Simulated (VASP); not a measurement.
# MgI2 in VASP: single point with PBE+D3(BJ)

Aim: the single point of MgI2 with PBE+D3(BJ).

Program: VASP 6.6.1. These are calculated values, not measurements. Logs are shortened: lines on timing, memory, paths and dates and some standing lists are left out, and cuts for length are marked.

## (1) The cell of the first run

The cell holds a sheet with vacuum, 3 atoms: a = 4.131 Å, b = 4.131 Å, c = 30.600 Å, α = 90.00°, β = 90.00°, γ = 120.00°.

## (2) Single point, PBE+D3(BJ)

INCAR reads:

```
SYSTEM = MgI2
ALGO = Normal
DIPOL = 0.5 0.5 0.284
EDIFF = 1E-6
ENCUT = 520
GGA = PE
GGA_COMPAT = .False.
IDIPOL = 3
ISIF = 2
ISMEAR = 0
IVDW = 12
LASPH = .True.
LCHARG = .True.
LDIPOL = .True.
LELF = .True.
LREAL = .False.
LVACPOTAV = .True.
LVHAR = .True.
LWAVE = .False.
NBANDS = 15
NELM = 120
NELMDL = -8
PREC = Accurate
SIGMA = 0.03
```

KPOINTS reads:

```
k-points
0
Gamma
  12 12 1
  0 0 0
```

POSCAR reads:

```
MgI2
1.0
    4.1313873082      0.0000000000      0.0000000000
   -2.0656936541      3.5778863617      0.0000000000
    0.0000000000      0.0000000000     30.5999999982
I Mg
2 1
Direct
    0.3333333333      0.6666666667      0.2293452889
    0.6666666667      0.3333333333      0.3392821621
    0.0000000000      0.0000000000      0.2843137255
```

Potentials or basis: VASP PAW PBE potentials, release 64 (I, Mg).

Run with:

```
cat potpaw_PBE.64/I/POTCAR potpaw_PBE.64/Mg/POTCAR > POTCAR
mpirun -np 1 vasp_std > vasp.out
```

OUTCAR:

```text
SYSTEM = MgI2
   EDIFF = 1E-6
   ENCUT = 520
   GGA = PE
   ISIF = 2
   ISMEAR = 0
   IVDW = 12
   LASPH = .True.
   LREAL = .False.
   NELM = 120
   NELMDL = -8
   PREC = Accurate
 IVDW          = 12

 ion  position               nearest neighbor table
   1  0.333  0.667  0.229-   3 2.92   3 2.92   3 2.92
   2  0.667  0.333  0.339-   3 2.92   3 2.92   3 2.92
   3  0.000  0.000  0.284-   1 2.92   2 2.92   1 2.92   2 2.92   2 2.92   1 2.92

  LATTYP: Found a hexagonal cell.
 ALAT       =     4.1313873082
 C/A-ratio  =     7.4067129793

  Lattice vectors:

 A1 = (   4.1313873082,   0.0000000000,   0.0000000000)
 A2 = (  -2.0656936541,   3.5778863617,   0.0000000000)
 A3 = (   0.0000000000,   0.0000000000,  30.5999999982)

Analysis of symmetry for initial positions (statically):
=====================================================================
 Subroutine PRICEL returns:
 Original cell was already a primitive cell.

 Routine SETGRP: Setting up the symmetry group for a
 hexagonal supercell.

 Subroutine GETGRP returns: Found 12 space group operations
 (whereof  6 operations were pure point group operations)
 out of a pool of 24 trial point group operations.

The static configuration has the point symmetry C_3v.
 The point group associated with its full space group is D_3d.

Analysis of symmetry for dynamics (positions and initial velocities):
=====================================================================
 Subroutine PRICEL returns:
 Original cell was already a primitive cell.

 Routine SETGRP: Setting up the symmetry group for a
 hexagonal supercell.

 Subroutine GETGRP returns: Found 12 space group operations
 (whereof  6 operations were pure point group operations)
 out of a pool of 24 trial point group operations.

The dynamic configuration has the point symmetry C_3v.
 The point group associated with its full space group is D_3d.

 Subroutine INISYM returns: Found 12 space group operations
 (whereof  6 operations are pure point group operations),
 and found     1 'primitive' translations

----------------------------------------------------------------------------------------

                                     Primitive cell

  volume of cell :     452.3180

  direct lattice vectors                    reciprocal lattice vectors
     4.131387308  0.000000000  0.000000000     0.242049444  0.139747312  0.000000000
    -2.065693654  3.577886362  0.000000000     0.000000000  0.279494623  0.000000000
     0.000000000  0.000000000 30.599999998     0.000000000  0.000000000  0.032679739

  length of vectors
     4.131387308  4.131387308 30.599999998     0.279494623  0.279494623  0.032679739

  position of ions in fractional coordinates (direct lattice)
     0.333333333  0.666666667  0.229345289
     0.666666667  0.333333333  0.339282162
     0.000000000  0.000000000  0.284313725
[... 95 lines left out ...]
  Thomas-Fermi vector in A             =   1.563162
   LORBIT       =      0    0 simple, 1 ext, 2 COOP (PROOUT), +10 PAW based schemes
   GGA     = PE    functional components
   LHFCALC =     F    Hartree Fock is set to
   AEXX    =    0.0000 exact exchange contribution
   IVDW    =    12    specifies the selected vdW correction
   LEPSILON=     F    determine dielectric tensor
   LRPA    =     F    only Hartree local field effects (RPA)
 non-spin polarized calculation
 Gauss-broadening in eV      SIGMA  =   0.03
  energy-cutoff  :      520.00
  volume of cell :      452.32
 maximum number of plane-waves:     12263
 NGX is ok and might be reduce to    32

 dipolmoment           0.000000      0.000000     -0.000001 electrons x Angstroem

 number of electron      16.0000002 magnetization

 dipolmoment           0.000000      0.000000      0.000003 electrons x Angstroem

 Free energy of the ion-electron system (eV)
  ---------------------------------------------------
  ext. energy  EPLUGINS =         0.00000000
  ---------------------------------------------------
  free energy    TOTEN  =        -7.72180703 eV

  energy without entropy =       -7.72180703  energy(sigma->0) =       -7.72180703

 E-fermi :  -4.2127     XC(G=0):  -2.1804

 val. band max:       -4.3974724892   @ k =   0.0000   0.0000   0.0000
 cond. band min:      -0.7745325222   @ k =   0.5000  -0.0000   0.0000
 fundamental gap:      3.6229399671
 Fermi energy:        -4.2127145790

 k-point     1 :       0.0000    0.0000    0.0000
  band No.  band energies     occupation
      1     -16.3230      2.00000
      2     -15.8003      2.00000
      3      -7.4727      2.00000
      4      -5.1410      2.00000
      5      -4.6693      2.00000
      6      -4.6693      2.00000
      7      -4.3975      2.00000
      8      -4.3975      2.00000
      9      -0.3235      0.00000
     10       0.5377      0.00000
     11       1.5473      0.00000
     12       1.6104      0.00000
     13       2.0192      0.00000
     14       2.2958      0.00000
[... 311 lines left out ...]
      2     -15.5003      2.00000
      3      -7.5639      2.00000
      4      -6.8773      2.00000
      5      -6.8773      2.00000
      6      -6.3905      2.00000
      7      -5.2170      2.00000
      8      -5.2170      2.00000
      9       0.0067      0.00000
     10       1.9824      0.00000
     11       1.9824      0.00000
     12       3.6113      0.00000
     13       3.6361      0.00000
     14       4.0099      0.00000
     15       4.0099      0.00000

------------------------ aborting loop because EDIFF is reached ----------------------------------------

 Edisp (eV)   -0.70521

 E8    (eV) :    -0.3336

  FORCE on cell =-STRESS in cart. coord.  units (eV):
  Direction    XX          YY          ZZ          XY          YZ          ZX
  --------------------------------------------------------------------------------------
  -------------------------------------------------------------------------------------
  Total      -0.04113    -0.04113    -0.03723     0.00000    -0.00000     0.00000
  in kB      -0.14570    -0.14570    -0.13189     0.00000    -0.00000     0.00000
  external pressure =       -0.14 kB  Pullay stress =        0.00 kB

 VOLUME and BASIS-vectors are now :
 -----------------------------------------------------------------------------
  energy-cutoff  :      520.00
  volume of cell :      452.32
      direct lattice vectors                 reciprocal lattice vectors
     4.131387308  0.000000000  0.000000000     0.242049444  0.139747312  0.000000000
    -2.065693654  3.577886362  0.000000000     0.000000000  0.279494623  0.000000000
     0.000000000  0.000000000 30.599999998     0.000000000  0.000000000  0.032679739

 POSITION                                       TOTAL-FORCE (eV/Angst)
 -----------------------------------------------------------------------------------
     -0.00000      2.38526      7.01797         0.000000     -0.000000      0.009992
      2.06569      1.19263     10.38203        -0.000000      0.000000     -0.009992
      0.00000      0.00000      8.70000        -0.000000      0.000000      0.000000
 -----------------------------------------------------------------------------------
    total drift:                                0.000000     -0.000000      0.000016

  FREE ENERGIE OF THE ION-ELECTRON SYSTEM (eV)
  ---------------------------------------------------
  free  energy   TOTEN  =        -8.4270212364 eV

  energy  without entropy=       -8.4270212364  energy(sigma->0) =       -8.42702124

 vacuum level on the upper side and lower side of the slab         1.945         1.945
```

OSZICAR:

```text
N       E                     dE             d eps       ncg     rms          rms(c)
DAV:   1     0.115695135269E+03    0.11570E+03   -0.39384E+03   570   0.673E+02
DAV:   2     0.856391600477E+01   -0.10713E+03   -0.98819E+02  1004   0.110E+02
DAV:   3    -0.729218977225E+01   -0.15856E+02   -0.15749E+02   794   0.543E+01
[... 15 lines left out ...]
DAV:  19    -0.772179647206E+01   -0.12784E-04   -0.15288E-06   625   0.451E-03    0.622E-03
DAV:  20    -0.772180138091E+01   -0.49089E-05   -0.17080E-07   600   0.183E-03    0.404E-03
DAV:  21    -0.772180357316E+01   -0.21922E-05   -0.45978E-08   628   0.967E-04    0.297E-04
DAV:  22    -0.772180609499E+01   -0.25218E-05   -0.35239E-08   551   0.677E-04    0.460E-04
DAV:  23    -0.772180702559E+01   -0.93060E-06   -0.12531E-08   565   0.366E-04
   1 F= -.84270212E+01 E0= -.84270212E+01  d E =-.794528E-20
```

stdout:

```text
POSCAR found type information on POSCAR I Mg
 POSCAR found :  2 types and       3 ions
 scaLAPACK will be used
 LDA part: xc-table for (Slater+PW92), standard interpolation
 POSCAR, INCAR and KPOINTS ok, starting setup
 FFT: planning ... GRIDC
 FFT: planning ... GRID_SOFT
 FFT: planning ... GRID
 WAVECAR not read
 entering main loop
 -----------------------------------------------------------------------------
|                                                                             |
|           W    W    AA    RRRRR   N    N  II  N    N   GGGG   !!!           |
|           W    W   A  A   R    R  NN   N  II  NN   N  G    G  !!!           |
|           W    W  A    A  R    R  N N  N  II  N N  N  G       !!!           |
|           W WW W  AAAAAA  RRRRR   N  N N  II  N  N N  G  GGG   !            |
|           WW  WW  A    A  R   R   N   NN  II  N   NN  G    G                |
|           W    W  A    A  R    R  N    N  II  N    N   GGGG   !!!           |
|                                                                             |
|     Did not find any points to average over, which means that no vacuum     |
|     field-free region was found. Please increase the size of  your cell     |
|     in the dimension of the dipole correction to obtain accurate            |
|     workfunction values.                                                    |
|                                                                             |
 -----------------------------------------------------------------------------
```

Run time: 5.9 min. Hardware: 1 thread of Intel Xeon 8481C, shared host; peak memory 0.59 GiB.

What came out:

```yaml
Free_energy: -8.4270 eV
Largest_force: 0.010 eV/Å
Band_gap_on_the_k_mesh: 3.62 eV (least direct gap 4.07 eV)
Dispersion_energy_per_atom: -0.235 eV
```

Forces in eV/Å, atoms in the order of the input:
```
I    0.000  0.000  0.010
I    0.000  0.000 -0.010
Mg   0.000  0.000  0.000
```

Levels at points of the mesh, in eV from the valence-band top:
```
           k point  band 6  band 7  band 8  band 9  band 10  band 11
(0.00, 0.00, 0.00)   -0.27    0.00    0.00    4.07     4.94     5.94
(0.50, 0.00, 0.00)   -1.18   -0.76   -0.48    3.62     5.44     5.60
```

Caveat: spin-orbit coupling is left out, which moves the levels of the heavy elements.
